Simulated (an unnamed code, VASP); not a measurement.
**Two plane-wave programs on V2H**

The input POSCAR:

```
V2H
1.0
    2.2300000000     -1.5000000000      0.0000000000
    2.2300000000      1.5000000000      0.0000000000
   -0.4274720600      0.0000000000      4.4394670400
V H
2 1
Direct
    0.7500000000      0.7500000000      0.7500000000
    0.2500000000      0.2500000000      0.2500000000
    0.5000000000      0.5000000000      0.0000000000
```

Contents of INCAR.step1:

```
PREC     = Accurate       # precision mode
ENCUT    = 550            # plane-wave cutoff, eV
ISMEAR   = -1             # smearing method
SIGMA    = 0.05           # smearing width, eV
LREAL    = False          # projectors in reciprocal space
LASPH    = True           # aspherical terms in the spheres
NELM     = 120            # most SCF steps
NBANDS   = 20             # bands
GGA      = PE             # functional
ALGO     = Normal         # electronic algorithm
EDIFF    = 1E-5           # SCF threshold, eV
LWAVE    = True           # write WAVECAR
LCHARG   = False          # write CHGCAR
GGA_COMPAT= False
```

File INCAR.step2:

```
PREC     = Accurate       # precision mode
ENCUT    = 550            # plane-wave cutoff, eV
EDIFF    = 1E-6           # SCF threshold, eV
ISMEAR   = -1             # smearing method
SIGMA    = 0.05           # smearing width, eV
LREAL    = False          # projectors in reciprocal space
LASPH    = True           # aspherical terms in the spheres
NELM     = 120            # most SCF steps
ALGO     = Normal         # electronic algorithm
ISIF     = 2              # what is computed and relaxed
LWAVE    = False          # write WAVECAR
LCHARG   = False          # write CHGCAR
METAGGA  = R2SCAN         # meta-GGA
LMIXTAU  = True         
NBANDS   = 20             # bands
ISTART   = 1            
GGA_COMPAT= False
```

KPOINTS

```
Automatic mesh
0
Gamma
  9 9 5
```

Input for the unnamed code:

```yaml
crystal:
  lattice:
    - [2.23, -1.5, 0.0]
    - [2.23, 1.5, 0.0]
    - [-0.42747206, 0.0, 4.43946704]
  atoms:
    - { symbol: V, position: [0.75, 0.75, 0.75] }
    - { symbol: V, position: [0.25, 0.25, 0.25] }
    - { symbol: H, position: [0.5, 0.5, 0.0] }
  symmetry: { tolerance: 0.0003 }
hamiltonian:
  xc: r2scan
  pseudopotentials: { kind: paw, paw: { folder: soft_1 } }
basis:
  ecutwfc: 500
magnetization:
  spin_polarized: false
scf:
  occupations: { method: fermi_dirac, width: 0.05 }
kpoints:
  mp_grid: { grid: [9, 9, 5], shift: [0, 0, 0] }
output:
  forces: true
  stress: true
  eigenvalues: true
```

Alike in both runs: task single point; functional r2SCAN; k mesh 9 × 9 × 5; occupations fermi-dirac, width 0.05 eV; no spin polarisation.

```csv
,VASP,unnamed code
version,VASP 6.6.1,unnamed code
potentials or method,"VASP PAW PBE potentials, release 64 (V_sv, H)",PAW plane waves
plane-wave cutoff (eV),550,500
valence electrons in the cell,27,27
```

The unnamed code gave:

* pressure (GPa): -4.2
* traceless stress, the component that is largest in VASP (GPa): -8.88
* rms of the force components (eV/Å): 0.909

Question: What did VASP give for the same quantities?

Answer: Pressure (GPa): -3.9; traceless stress, the component that is largest in VASP (GPa): -8.97; rms of the force components (eV/Å): 0.925.

VASP's potentials were made for PBE, not for r2SCAN. Atom by atom the forces differ by 0.018 eV/Å (rms over components). The functional is the same, so the differences come from potentials, cutoffs and numerics.

Run times:

|  | unnamed code | VASP |
| --- | --- | --- |
| wall time | 1.9 s | not given |
| run on | 2 threads | 1 core |
| processor | AMD EPYC 9R45 (Zen 5) | Intel Xeon 8481C |
| launch command | `dft run input.yaml --threads 2 --pin off --max-ram 5632MiB --backend cpu --events-out ev --progress --plain --runs-dir out` | `mpirun -np 1 vasp_std > vasp.out` |

Each run was timed once on a host shared with other jobs, which can slow it. A time includes anything else that the run computed. The unnamed code was a development build. These times show the scale of the cost.
